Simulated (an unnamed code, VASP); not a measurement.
Two plane-wave programs on TiAl3

```
Ti Al
1.0
    -1.92267    1.84577    4.31140
     1.92267   -1.84577    4.31140
     1.92267    1.84577   -4.31140
Ti Al
1 3
Direct
  0.00000 0.00000 0.00000
  0.50000 0.50000 0.00000
  0.75000 0.25000 0.50000
  0.25000 0.75000 0.50000
```

Change from the starting cell: strain -0.0400 x Voigt [0, 1, 0, 0, 0, 0], atoms carried along.

Alike in both runs: task single point; functional PBE; k mesh 18 × 18 × 18; occupations gaussian, width 0.15 eV; no spin polarisation.

```csv
,VASP,unnamed code
version,VASP 6.6.1,unnamed code
potentials or method,"VASP PAW PBE potentials, release 64 (Ti_sv, Al)","scalar-relativistic, plane waves, PAW"
plane-wave cutoff (eV),520,420
valence electrons in the cell,21,21
```

VASP gave:

* gap on the k mesh at the Fermi level (eV): none
* pressure (GPa): 4.8
* traceless stress, the component that is largest in VASP (GPa): 3.51
* rms of the force components (eV/Å): 0.008

Task: Which values does the unnamed code return?

Result: gap on the k mesh at the Fermi level (eV): none; pressure (GPa): 4.8; traceless stress, the component that is largest in VASP (GPa): 3.50; rms of the force components (eV/Å): 0.009.

Atom by atom the forces differ by 0.000 eV/Å (rms over components). A gap of «none» marks a metal or a gap that the smearing closes.

How long it took:

- unnamed code: 78 s of wall time on 1 thread of an Intel Xeon at 2.5 GHz (Skylake/Cascade Lake), started by `dft run input.yaml --threads 1 --pin off --max-ram 2560MiB --backend cpu --events-out ev --progress --plain --runs-dir out`.

Each run was timed once on a shared host, so it is rough. A run may also have computed things that aren't shown. The unnamed code was a development build. These times show the scale of the cost.
